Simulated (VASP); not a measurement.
# CuO in VASP: further runs

The runs below take CuO through single point, relaxation of the atoms, with PBE.

Program: VASP 6.6.1. These are calculated values, not measurements. Logs are shortened: lines on timing, memory, paths and dates and some standing lists are left out, and cuts for length are marked.

**1. The cell of the first run**

The cell holds a slab with vacuum, 12 atoms: a = 2.949 Å, b = 2.949 Å, c = 29.166 Å, α = 90.00°, β = 90.00°, γ = 89.85°.

**2. Single point, PBE**

The input, INCAR:

```
PREC     = Accurate       # precision mode
ENCUT    = 520            # plane-wave cutoff, eV
EDIFF    = 1E-7           # SCF threshold, eV
ISMEAR   = 0              # smearing method
SIGMA    = 0.1            # smearing width, eV
LREAL    = False          # projectors in reciprocal space
LASPH    = True           # aspherical terms in the spheres
NELM     = 100            # most SCF steps
ALGO     = Normal         # electronic algorithm
ISIF     = 2              # what is computed and relaxed
LWAVE    = False          # write WAVECAR
LCHARG   = False          # write CHGCAR
LDIPOL   = True         
IDIPOL   = 3            
DIPOL    = 0.5 0.5 0.500
GGA      = PE             # functional
NBANDS   = 63             # bands
KPAR     = 4
```

The input, KPOINTS:

```
regular mesh
0
Gamma
  12 12 1
```

The input, POSCAR:

```
CuO
1.0
    2.9487853379      0.0000000000      0.0000000000
    0.0075954162      2.9487755559      0.0000000000
    0.0000000000      0.0000000000     29.1655364802
O Cu
6 6
Direct
    0.5001622128      0.5004209493      0.2632570261
    0.5004849002      0.5004243095      0.3453913687
    0.5004957322      0.5005416766      0.4334907168
    0.5006518630      0.5005496526      0.5219000862
    0.5006587221      0.5006943815      0.6099500045
    0.5007850889      0.5007008802      0.6985081581
    0.5003531899      0.0004223155      0.3012570339
    0.0004870928      0.5004792112      0.3894591303
    0.5005780417      0.0005474656      0.4775126755
    0.0006546748      0.5006238380      0.5659873766
    0.5007163545      0.0006917785      0.6543236920
    0.0007914475      0.5007228620      0.7389627312
```

Potentials or basis: VASP PAW PBE potentials, release 64 (O, Cu).

On the command line:

```sh
cat potpaw_PBE.64/O/POTCAR potpaw_PBE.64/Cu/POTCAR > POTCAR
mpirun -np 4 vasp_std > vasp.out
```

OUTCAR:

```text
PREC = Accurate
   ENCUT = 520
   EDIFF = 1E-7
   ISMEAR = 0
   LREAL = False
   LASPH = True
   NELM = 100
   ISIF = 2
   GGA = PE

 ion  position               nearest neighbor table
   1  0.500  0.500  0.263-   7 1.84   7 1.84
   2  0.500  0.500  0.345-   8 1.96   8 1.96   7 1.96   7 1.96
   3  0.500  0.501  0.433-   9 1.96   9 1.96   8 1.96   8 1.96
   4  0.501  0.501  0.522-  10 1.96  10 1.96   9 1.96   9 1.96
   5  0.501  0.501  0.610-  10 1.95  10 1.95  11 1.96  11 1.96
   6  0.501  0.501  0.699-  12 1.89  12 1.89  11 1.96  11 1.96
   7  0.500  0.000  0.301-   1 1.84   1 1.84   2 1.96   2 1.96
   8  0.000  0.500  0.389-   3 1.96   3 1.96   2 1.96   2 1.96
   9  0.501  0.001  0.478-   3 1.96   3 1.96   4 1.96   4 1.96
  10  0.001  0.501  0.566-   5 1.95   5 1.95   4 1.96   4 1.96
  11  0.501  0.001  0.654-   6 1.96   6 1.96   5 1.96   5 1.96
  12  0.001  0.501  0.739-   6 1.89   6 1.89

  LATTYP: Found a base centered orthorhombic cell.
 ALAT       =     4.1648379842
 B/A-ratio  =     1.0025791038
 C/A-ratio  =     7.0028021716

  Lattice vectors:

 A1 = (  -0.0075954162,  -2.9487755559,   0.0000000000)
 A2 = (   2.9487853379,   0.0000000000,   0.0000000000)
 A3 = (   0.0000000000,   0.0000000000,  29.1655364802)

Analysis of symmetry for initial positions (statically):
=====================================================================
 Subroutine PRICEL returns:
 Original cell was already a primitive cell.

 Routine SETGRP: Setting up the symmetry group for a
 base centered orthorhombic supercell.

 Subroutine GETGRP returns: Found  1 space group operations
 (whereof  1 operations were pure point group operations)
 out of a pool of  8 trial point group operations.

The static configuration has the point symmetry C_1 .

Analysis of symmetry for dynamics (positions and initial velocities):
=====================================================================
 Subroutine PRICEL returns:
 Original cell was already a primitive cell.

 Routine SETGRP: Setting up the symmetry group for a
 base centered orthorhombic supercell.

 Subroutine GETGRP returns: Found  1 space group operations
 (whereof  1 operations were pure point group operations)
 out of a pool of  8 trial point group operations.

The dynamic configuration has the point symmetry C_1 .

 Subroutine INISYM returns: Found  1 space group operations
 (whereof  1 operations are pure point group operations),
 and found     1 'primitive' translations

----------------------------------------------------------------------------------------

                                     Primitive cell

  volume of cell :     253.6033

  direct lattice vectors                    reciprocal lattice vectors
     2.948785338  0.000000000  0.000000000     0.339122685 -0.000873508  0.000000000
     0.007595416  2.948775556  0.000000000     0.000000000  0.339123810  0.000000000
     0.000000000  0.000000000 29.165536480     0.000000000  0.000000000  0.034287043

  length of vectors
     2.948785338  2.948785338 29.165536480     0.339123810  0.339123810  0.034287043

  position of ions in fractional coordinates (direct lattice)
     0.500162213  0.500420949  0.263257026
     0.500484900  0.500424309  0.345391369
     0.500495732  0.500541677  0.433490717
     0.500651863  0.500549653  0.521900086
     0.500658722  0.500694381  0.609950004
     0.500785089  0.500700880  0.698508158
     0.500353190  0.000422316  0.301257034
     0.000487093  0.500479211  0.389459130
     0.500578042  0.000547466  0.477512676
     0.000654675  0.500623838  0.565987377
     0.500716354  0.000691778  0.654323692
     0.000791447  0.500722862  0.738962731

  ion indices of the primitive-cell ions
   primitive index   ion index
                 1           1
                 2           2
                 3           3
                 4           4
                 5           5
                 6           6
                 7           7
                 8           8
                 9           9
                10          10
                11          11
                12          12

----------------------------------------------------------------------------------------

 KPOINTS: regular mesh

Automatic generation of k-mesh.
 Grid dimensions read from file:
 generate k-points for:   12   12    1

 Generating k-lattice:

  Cartesian coordinates                     Fractional coordinates (reciprocal lattice)
     0.028260224 -0.000072792  0.000000000     0.083333333  0.000000000  0.000000000
     0.000000000  0.028260317  0.000000000     0.000000000  0.083333333  0.000000000
     0.000000000  0.000000000  0.034287043     0.000000000  0.000000000  1.000000000

  Length of vectors
     0.028260317  0.028260317  0.034287043

  Shift w.r.t. Gamma in fractional coordinates (k-lattice)
     0.000000000  0.000000000  0.000000000

 Subroutine IBZKPT returns following result:
 ===========================================

 Found     74 irreducible k-points:

 Following reciprocal coordinates:
            Coordinates               Weight
  0.000000  0.000000  0.000000      1.000000
  0.083333  0.000000  0.000000      2.000000
  0.000000 -0.083333  0.000000      2.000000
  0.166667  0.000000  0.000000      2.000000
  0.000000 -0.166667  0.000000      2.000000
  0.250000  0.000000  0.000000      2.000000
[... 16 lines left out ...]
  0.500000  0.083333  0.000000      2.000000
 -0.083333  0.500000  0.000000      2.000000
 [... further k-points ...]
   k-points           NKPTS =     74   k-points in BZ     NKDIM =     74   number of bands    NBANDS=     63
   number of dos      NEDOS =    301   number of ions     NIONS =     12
   total plane-waves  NPLWV = 129024
   dimension x,y,z NGX =    24 NGY =   24 NGZ =  224
   dimension x,y,z NGXF=    48 NGYF=   48 NGZF=  448
   ions per type =               6   6
   NGX,Y,Z   is equivalent  to a cutoff of  13.53, 13.53, 12.77 a.u.
   NGXF,Y,Z  is equivalent  to a cutoff of  27.06, 27.06, 25.54 a.u.
 SYSTEM =  unknown system
   PREC   = accura    normal or accurate (medium, high low for compatibility)
   ISTART =      0    job   : 0-new  1-cont  2-samecut
   ICHARG =      2    charge: 1-file 2-atom 10-const
   ISPIN  =      1    spin polarized calculation?
   LNONCOLLINEAR =      F non collinear calculations
   LSORBIT =      F    spin-orbit coupling
   LASPH  =      T    aspherical Exc in radial PAW
   ENCUT  =  520.0 eV  38.22 Ry    6.18 a.u.   5.48  5.48 54.23*2*pi/ulx,y,z
   NELM   =    100;   NELMIN=  2; NELMDL= -5     # of ELM steps
   EDIFF  = 0.1E-06   stopping-criterion for ELM
   LREAL  =      F    real-space projection
   EDIFFG = 0.1E-05   stopping-criterion for IOM
   NSW    =      0    number of steps for IOM
   IBRION =     -1    ionic relax: 0-MD 1-quasi-New 2-CG
   NFREE  =      0    steps in history (QN), initial steepest desc. (CG)
   ISIF   =      2    stress and relaxation
   ISYM   =      2    0-nonsym 1-usesym 2-fastsym
   POTIM  = 0.5000    time-step for ionic-motion
   TEBEG  =    0.0;   TEEND  =   0.0 temperature during run
   PSTRESS=    0.0 pullay stress
   NELECT =     102.0000    total number of electrons
   NUPDOWN=      -1.0000    fix difference up-down
   EMIN   =  10.00;   EMAX   =-10.00  energy-range for DOS
   EFERMI =   0.00;   METHOD = LEGACY
   ISMEAR =     0;   SIGMA  =   0.10  broadening in eV -4-tet -1-fermi 0-gaus
   EFERMI_NEDOS =   21; number of points for ismear=-14 and -15
   IALGO  =     38    algorithm
   IMIX   =      4    mixing-type and parameters
     AMIX     =   0.40;   BMIX     =  1.00
     AMIX_MAG =   1.60;   BMIX_MAG =  1.00
  volume/ion in A,a.u.               =      21.13       142.62
  Fermi-wavevector in a.u.,A,eV,Ry     =   1.208435  2.283611 19.868792  1.460315
  Thomas-Fermi vector in A             =   2.344043
   LORBIT       =      0    0 simple, 1 ext, 2 COOP (PROOUT), +10 PAW based schemes
   GGA     = PE    functional components
   LHFCALC =     F    Hartree Fock is set to
   AEXX    =    0.0000 exact exchange contribution
   IVDW    =     0    specifies the selected vdW correction
   LEPSILON=     F    determine dielectric tensor
   LRPA    =     F    only Hartree local field effects (RPA)
 non-spin polarized calculation
 Gauss-broadening in eV      SIGMA  =   0.10
  energy-cutoff  :      520.00
  volume of cell :      253.60
 maximum number of plane-waves:      6909
 NGX is ok and might be reduce to    24

 dipolmoment           0.000000      0.000000      0.690591 electrons x Angstroem

 number of electron     102.0000039 magnetization

 dipolmoment           0.000000      0.000000     -0.181393 electrons x Angstroem

 Free energy of the ion-electron system (eV)
  ---------------------------------------------------
  ext. energy  EPLUGINS =         0.00000000
  ---------------------------------------------------
  free energy    TOTEN  =       -56.71881651 eV

  energy without entropy =      -56.68406526  energy(sigma->0) =      -56.70144089

 E-fermi :  -0.5616     XC(G=0):  -6.5155

 val. band max:       -0.5623771207   @ k =   0.2500   0.0833   0.0000
 cond. band min:      -0.5563859365   @ k =   0.0000  -0.2500   0.0000
 fundamental gap:      0.0059911842
 Fermi energy:        -0.5616320880

 k-point     1 :       0.0000    0.0000    0.0000
  band No.  band energies     occupation
      1     -20.2368      2.00000
      2     -20.0978      2.00000
      3     -19.8181      2.00000
      4     -19.4468      2.00000
      5     -19.1089      2.00000
      6     -17.7601      2.00000
[... 1573 lines left out ...]
     62       6.4642      0.00000
     63       7.2030      0.00000

 [... further k-points ...]

------------------------ aborting loop because EDIFF is reached ----------------------------------------

 vacuum level on the upper side and lower side of the slab       (xc-potential included)        -1.955         1.761

  FORCE on cell =-STRESS in cart. coord.  units (eV):
  Direction    XX          YY          ZZ          XY          YZ          ZX
  --------------------------------------------------------------------------------------
  -------------------------------------------------------------------------------------
  Total        1.9258471     -2.5692379      0.7590985     -0.0189462     -0.0004638     -0.0004379
  in kB       12.1668330    -16.2315522      4.7957208     -0.1196956     -0.0029304     -0.0027665
  external PRESSURE =       0.2436672 kB  Pullay stress =       0.0000000 kB

 VOLUME and BASIS-vectors are now :
 -----------------------------------------------------------------------------
  energy-cutoff  :      520.00
  volume of cell :      253.60
      direct lattice vectors                 reciprocal lattice vectors
     2.948785338  0.000000000  0.000000000     0.339122685 -0.000873508  0.000000000
     0.007595416  2.948775556  0.000000000     0.000000000  0.339123810  0.000000000
     0.000000000  0.000000000 29.165536480     0.000000000  0.000000000  0.034287043

 POSITION                                       TOTAL-FORCE (eV/Angst)
 -----------------------------------------------------------------------------------
      1.47867      1.47563      7.67803         0.000062      0.000129     -0.118157
      1.47962      1.47564     10.07352         0.000134      0.000119     -0.005539
      1.47966      1.47599     12.64299         0.000113      0.000119     -0.001575
      1.48012      1.47601     15.22150         0.000122      0.000188     -0.001520
      1.48014      1.47644     17.78952         0.000149      0.000012      0.000889
      1.48051      1.47645     20.37237         0.000287      0.000025     -0.007803
      1.47544      0.00125      8.78632        -0.000131     -0.000109      0.063743
      0.00524      1.47580     11.35878         0.000126      0.000028     -0.000006
      1.47610      0.00161     13.92691        -0.000198     -0.000225      0.002518
      0.00573      1.47623     16.50733        -0.000048     -0.000038     -0.000219
      1.47651      0.00204     19.08370        -0.000160      0.000020     -0.006070
      0.00614      1.47652     21.55224        -0.000456     -0.000269      0.073740
 -----------------------------------------------------------------------------------
    total drift:                               -0.000827     -0.000794      0.001075

  FREE ENERGIE OF THE ION-ELECTRON SYSTEM (eV)
  ---------------------------------------------------
  free  energy   TOTEN  =       -56.7188165145 eV

  energy  without entropy=      -56.6840652602  energy(sigma->0) =      -56.70144089

 vacuum level on the upper side and lower side of the slab         3.813         7.586
```

It took 10 min on 4 MPI ranks of Intel Xeon 6975P-C (Granite Rapids), shared host; peak memory 0.93 GiB.

What came out:

```yaml
Free_energy: -56.7188 eV
Largest_force: 0.118 eV/Å
Band_gap_on_the_k_mesh: zero (bands 51 and 52 overlap by 0.56 eV)
```

Forces on the atoms (eV/Å):
```
O    0.000  0.000 -0.118
O    0.000  0.000 -0.006
O    0.000  0.000 -0.002
O    0.000  0.000 -0.002
O    0.000  0.000  0.001
O    0.000  0.000 -0.008
Cu   0.000  0.000  0.064
Cu   0.000  0.000  0.000
Cu   0.000  0.000  0.003
Cu   0.000  0.000  0.000
Cu   0.000  0.000 -0.006
Cu   0.000  0.000  0.074
```

Caveat: semilocal functionals often make such compounds metallic where correlation or magnetic order opens a gap, which also shifts bond lengths.

**3. Relaxation of the atoms, PBE**

The input, INCAR:

```
PREC = Accurate
ENCUT = 520
EDIFF = 1E-7
ISMEAR = 0
SIGMA = 0.1
LREAL = False
LASPH = True
NELM = 80
ALGO = Normal
ISIF = 2
LWAVE = False
LCHARG = False
LDIPOL = True
IDIPOL = 3
DIPOL = 0.5 0.5 0.500
GGA = PE
IBRION = 2
NSW = 80
EDIFFG = -0.02
KPAR = 4
```

KPOINTS is that of step 2.

The input, POSCAR:

```
CuO
1.0
    2.9487853379      0.0000000000      0.0000000000
    0.0075954162      2.9487755559      0.0000000000
    0.0000000000      0.0000000000     29.1655364802
O Cu
6 6
Direct
    0.5000045753      0.5001702791      0.2571528216
    0.5003451335      0.5001794297      0.3454608865
    0.5003542840      0.5005199878      0.4337689514
    0.5006948422      0.5005291384      0.5220770162
    0.5007039928      0.5008696966      0.6103850811
    0.5010445509      0.5008788471      0.6986931459
    0.5001748544      0.0001748544      0.3013068541
    0.0003497087      0.5003497087      0.3896149189
    0.5005245631      0.0005245631      0.4779229838
    0.0006994175      0.5006994175      0.5662310486
    0.5008742718      0.0008742718      0.6545391135
    0.0010491262      0.5010491262      0.7428471784
```

Potentials or basis: VASP PAW PBE potentials, release 64 (O, Cu).

On the command line:

```sh
cat potpaw_PBE.64/O/POTCAR potpaw_PBE.64/Cu/POTCAR > POTCAR
mpirun -np 4 vasp_std > vasp.out
```

It took 74 min on 4 MPI ranks of Intel Xeon 6975P-C (Granite Rapids), shared host; peak memory 0.95 GiB.

Results (log left out):

- Free energy: -56.7205 eV
- Energy gained by relaxing: 19.0 meV/atom
- Ionic steps: 18
- Largest force after relaxing: 0.015 eV/Å
- Band gap on the k mesh: zero (bands 51 and 52 overlap by 0.56 eV)

Forces in eV/Å, atoms in the order of the input:
```
O    0.000  0.000 -0.005
O    0.000  0.000 -0.002
O    0.000  0.000  0.012
O    0.000  0.000  0.006
O    0.000  0.000  0.004
O    0.000  0.000 -0.013
Cu   0.000  0.000  0.004
Cu   0.000  0.000  0.001
Cu   0.000  0.000  0.010
Cu   0.000  0.000  0.006
Cu   0.000  0.000 -0.007
Cu   0.000  0.000 -0.015
```

Step by step:
```
step  energy change (eV)  largest force (eV/Å)  pressure (GPa)
   1              0.0000                2.1018           -1.80
   2             -0.1911                0.7338           -0.98
   3             -0.1948                0.4140           -1.11
   4             -0.2150                0.2853           -0.92
   5             -0.2224                0.1282           -0.68
   6             -0.2250                0.0939           -0.67
   7             -0.2253                0.1408           -0.67
   8             -0.2262                0.0735           -0.59
   9             -0.2262                0.0437           -0.60
  10             -0.2265                0.0309           -0.58
  11             -0.2266                0.0408           -0.55
  12             -0.2268                0.0361           -0.53
  13             -0.2271                0.0251           -0.49
  14             -0.2268                0.0740           -0.41
  15             -0.2271                0.0352           -0.48
  16             -0.2273                0.0280           -0.43
  17             -0.2273                0.0268           -0.42
  18             -0.2274                0.0153           -0.43
```

Final structure:
```cif
data_structure
_symmetry_space_group_name_H-M 'P 1'
_symmetry_Int_Tables_number 1
_cell_length_a 2.9488
_cell_length_b 2.9488
_cell_length_c 29.1655
_cell_angle_alpha 90.000
_cell_angle_beta 90.000
_cell_angle_gamma 89.852
_cell_volume 253.60
loop_
_atom_site_label
_atom_site_type_symbol
_atom_site_fract_x
_atom_site_fract_y
_atom_site_fract_z
_atom_site_occupancy
O1 O 0.50003 0.50022 0.26226 1
O2 O 0.50036 0.50022 0.34473 1
O3 O 0.50037 0.50050 0.43311 1
O4 O 0.50068 0.50054 0.52190 1
O5 O 0.50072 0.50087 0.61039 1
O6 O 0.50100 0.50090 0.69941 1
Cu1 Cu 0.50022 0.00022 0.30050 1
Cu2 Cu 0.00036 0.50034 0.38895 1
Cu3 Cu 0.50052 0.00052 0.47732 1
Cu4 Cu 0.00070 0.50069 0.56620 1
Cu5 Cu 0.50086 0.00088 0.65501 1
Cu6 Cu 0.00100 0.50092 0.74021 1
```

Levels at points of the mesh, in eV from the Fermi level:
```csv
k point,band 48,band 49,band 50,band 51,band 52,band 53,band 54,band 55
"(0.00, 0.00, 0.00)",-0.32,-0.29,-0.06,0.27,0.39,0.54,0.62,1.13
"(0.50, 0.00, 0.00)",-1.38,-0.47,-0.07,0.14,0.55,0.65,1.23,2.29
"(0.00, 0.50, 0.00)",-0.07,0.11,0.15,0.24,0.40,0.54,0.64,2.67
"(0.50, 0.50, 0.00)",-1.16,-1.08,-0.96,-0.68,-0.25,0.50,1.04,2.40
```

Caveat: semilocal functionals often make such compounds metallic where correlation or magnetic order opens a gap, which also shifts bond lengths. With open d or f shells a metallic result of PBE can be an artefact of self-interaction; +U or a hybrid may open a gap.
